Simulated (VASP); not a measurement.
Input of a VASP 6.6.1 run:

The input POSCAR:

```
WSe2
1.0
    3.3135234450      0.0000000000      0.0000000000
   -1.6567617225      2.8695954794      0.0000000000
    0.0000000000      0.0000000000     30.5199999966
Se W
2 1
Direct
    0.6666666667      0.3333333333      0.2299758393
    0.6666666667      0.3333333333      0.3388315002
    0.3333333333      0.6666666667      0.2844036698
```

File INCAR.step1:

```
  PREC = Accurate
  ENCUT = 440
  ISMEAR = 0
  SIGMA = 0.03
  LREAL = False
  LASPH = True
  NELM = 120
  LDIPOL = True
  IDIPOL = 3
  DIPOL = 0.5 0.5 0.284
  NBANDS = 20
  GGA = PE
  ALGO = Normal
  EDIFF = 1E-5
  LWAVE = True
  LCHARG = False
  GGA_COMPAT = False
  NELMDL = -8
```

Contents of INCAR.step2:

```
  PREC = Accurate
  ENCUT = 440
  EDIFF = 1E-6
  ISMEAR = 0
  SIGMA = 0.03
  LREAL = False
  LASPH = True
  NELM = 120
  ALGO = Normal
  ISIF = 2
  LWAVE = False
  LCHARG = True
  LDIPOL = True
  IDIPOL = 3
  DIPOL = 0.5 0.5 0.284
  METAGGA = R2SCAN
  LMIXTAU = True
  LELF = True
  LVHAR = True
  LVACPOTAV = True
  NBANDS = 20
  ISTART = 1
  GGA_COMPAT = False
```

The input KPOINTS:

```
regular mesh
0
Gamma
  12 12 1
```

Potentials or basis: VASP PAW PBE potentials, release 64 (Se, W_sv).

Run with:

```console
$ cat potpaw_PBE.64/Se/POTCAR potpaw_PBE.64/W_sv/POTCAR > POTCAR
$ cp INCAR.step1 INCAR
$ mpirun -np 1 vasp_std > vasp.out
$ cp INCAR.step2 INCAR
$ mpirun -np 1 vasp_std > vasp.out
```

**Question.** Predict the largest force.

**Answer.** 0.046 eV/Å.

**Question.** Estimate the band gap on the k mesh.

**Answer.** 1.65 eV.

Forces in eV/Å, atoms in the order of the input:
```
Se   0.000  0.000 -0.046
Se   0.000  0.000  0.046
W    0.000  0.000  0.000
```

Caveat: the PAW data sets were made with another functional, which shifts forces and pressure a little; spin-orbit coupling is left out, which moves the levels of the heavy elements.

Timing: the r2SCAN single point behind this (3 atoms in its input) took 7.6 min of wall time on one MPI rank of Intel Xeon 8481C. The host was shared with other jobs, which can slow a run.
